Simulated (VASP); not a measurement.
The system is Sn.

```xyz
2
Lattice="0.0000 3.2333 3.2333 3.2333 0.0000 3.2333 3.2333 3.2333 0.0000" Properties=species:S:1:pos:R:3 pbc="T T T"
Sn    0.0000    0.0000    0.0000
Sn    1.6167    1.6167    1.6167
```

This isn't the form of Sn at room conditions, which is tetragonal (white tin).

- Program: VASP 6.6.1
- Task: relaxation of volume and atoms at fixed shape
- Functional: PBE
- Potentials or basis: VASP PAW PBE potentials, release 64 (Sn_d)
- Cutoff: 500 eV
- k mesh: 7 × 7 × 7
- Occupations: fermi-dirac, width 0.02 eV
- Spin: no spin polarisation

At the start: pressure 3.8 GPa; volume 33.80 Å³/atom.

Where does the relaxation end?

Over 3 steps the energy falls by 32.5 meV/atom and the volume is 36.80 Å³/atom (+8.9 %); space group Fd-3m (No. 227, to 0.1 Å) before and after.

The path:
```csv
step,energy change (eV),largest force (eV/Å),pressure (GPa),volume (Å³)
1,0.0000,0.0000,3.77,67.61
2,-0.0589,0.0000,-0.90,75.69
3,-0.0649,0.0000,0.01,73.61
```

Final structure:
```
Sn
1.0
     0.00000    3.32629    3.32629
     3.32629    0.00000    3.32629
     3.32629    3.32629    0.00000
Sn
2
Direct
  0.00000 0.00000 0.00000
  0.25000 0.25000 0.25000
```

Timing: the PBE cell relaxation behind this (2 atoms in its input) took 62 s (wall time) on one MPI rank of Intel Xeon 8481C. The command was `mpirun -np 1 vasp_std > vasp.out`. The host was shared with other jobs.
